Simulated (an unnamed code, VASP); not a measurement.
## SiNi in VASP and in the unnamed code

The input INCAR:

```
  PREC = Accurate
  ENCUT = 520
  EDIFF = 1E-6
  ISMEAR = -1
  SIGMA = 0.2137
  LREAL = Auto
  LASPH = T
  NELM = 100
  ALGO = Normal
  ISIF = 2
  LWAVE = F
  LCHARG = F
  GGA = PE
  NBANDS = 86
```

The input KPOINTS:

```
regular mesh
0
Gamma
  4 4 4
```

File POSCAR:

```
SiNi
1.0
    6.4002940000      0.0757740000      0.0022980000
    0.0757740000      6.4122190000      0.0415250000
    0.0022980000      0.0415250000      6.5625770000
Si Ni
10 10
Direct
    0.8374217525      0.5318048234      0.2372920660
    0.4462549877      0.8288097212      0.4279201613
    0.8302860914      0.9516863348      0.9515636649
    0.7847195078      0.5993135288      0.7608167327
    0.3110540867      0.4568261844      0.2264586363
    0.0993716860      0.0757679342      0.2339421925
    0.1891510602      0.8840609867      0.6890311190
    0.3827082559      0.3342394564      0.5572444387
    0.6170545220      0.3059141927      0.0660123328
    0.4815058041      0.8133424078      0.9004116297
    0.0441788564      0.7141911538      0.0876537372
    0.0128740514      0.1269961692      0.5815411048
    0.6389830725      0.3933598553      0.4631517990
    0.6679268530      0.0712200363      0.6743002684
    0.7559434137      0.9830158446      0.3039930820
    0.0533911536      0.5175616222      0.5482065626
    0.2871220850      0.1120884958      0.8577037498
    0.4642426555      0.0182723371      0.1352855960
    0.3683011574      0.4781529335      0.8880214279
    0.9597682807      0.3675622531      0.9141726272
```

Input for the unnamed code:

```yaml
crystal:
  lattice:
    - [6.400294, 0.075774, 0.002298]
    - [0.075774, 6.412219, 0.041525]
    - [0.002298, 0.041525, 6.562577]
  atoms:
    - { symbol: Si, position: [0.8374217525, 0.5318048234, 0.237292066] }
    - { symbol: Si, position: [0.4462549877, 0.8288097212, 0.4279201613] }
    - { symbol: Si, position: [0.8302860914, 0.9516863348, 0.9515636649] }
    - { symbol: Si, position: [0.7847195078, 0.5993135288, 0.7608167327] }
    - { symbol: Si, position: [0.3110540867, 0.4568261844, 0.2264586363] }
    - { symbol: Si, position: [0.099371686, 0.0757679342, 0.2339421925] }
    - { symbol: Si, position: [0.1891510602, 0.8840609867, 0.689031119] }
    - { symbol: Si, position: [0.3827082559, 0.3342394564, 0.5572444387] }
    - { symbol: Si, position: [0.617054522, 0.3059141927, 0.0660123328] }
    - { symbol: Si, position: [0.4815058041, 0.8133424078, 0.9004116297] }
    - { symbol: Ni, position: [0.0441788564, 0.7141911538, 0.0876537372] }
    - { symbol: Ni, position: [0.0128740514, 0.1269961692, 0.5815411048] }
    - { symbol: Ni, position: [0.6389830725, 0.3933598553, 0.463151799] }
    - { symbol: Ni, position: [0.667926853, 0.0712200363, 0.6743002684] }
    - { symbol: Ni, position: [0.7559434137, 0.9830158446, 0.303993082] }
    - { symbol: Ni, position: [0.0533911536, 0.5175616222, 0.5482065626] }
    - { symbol: Ni, position: [0.287122085, 0.1120884958, 0.8577037498] }
    - { symbol: Ni, position: [0.4642426555, 0.0182723371, 0.135285596] }
    - { symbol: Ni, position: [0.3683011574, 0.4781529335, 0.8880214279] }
    - { symbol: Ni, position: [0.9597682807, 0.3675622531, 0.9141726272] }
basis:
  ecutwfc: 420
kpoints:
  mp_grid: { grid: [4, 4, 4] }
hamiltonian:
  xc: pbe
scf:
  occupations: { method: fermi_dirac, width: 0.2137 }
output:
  forces: true
  stress: true
  eigenvalues: true
  populations: true
```

Alike in both runs: task single point; functional PBE; k mesh 4 × 4 × 4; occupations fermi-dirac, width 0.2137 eV; no spin polarisation.

|  | VASP | unnamed code |
| --- | --- | --- |
| version | VASP 6.6.1 | unnamed code |
| potentials or method | VASP PAW PBE potentials, release 64 (Si, Ni) | scalar-relativistic, plane waves, PAW |
| plane-wave cutoff (eV) | 520 | 420 |
| valence electrons in the cell | 140 | 220 |

The unnamed code gave:

```
gap on the k mesh at the Fermi level (eV) : none
rms of the force components (eV/Å)        : 2.124
```

Problem. Which values does VASP return?

Solution. gap on the k mesh at the Fermi level (eV): none; rms of the force components (eV/Å): 2.148.

Atom by atom the forces differ by 0.032 eV/Å (rms over components). A gap of «none» marks a metal or a gap that the smearing closes. VASP's potentials hold 140 valence electrons a cell and the unnamed code's 220, so a difference there can come from the potentials and not from the codes.

Cost of the runs:

- unnamed code: 103 s of wall time on 2 threads of an Intel Xeon at 2.7 GHz, started by `dft run input.yaml --threads 2 --pin off --max-ram 5120MiB --backend cpu --events-out ev --progress --plain --runs-dir out`.

Each run was timed once on a shared host, so it is rough. A run may also have computed things that aren't shown. The unnamed code was a development build. These times show the scale of the cost.
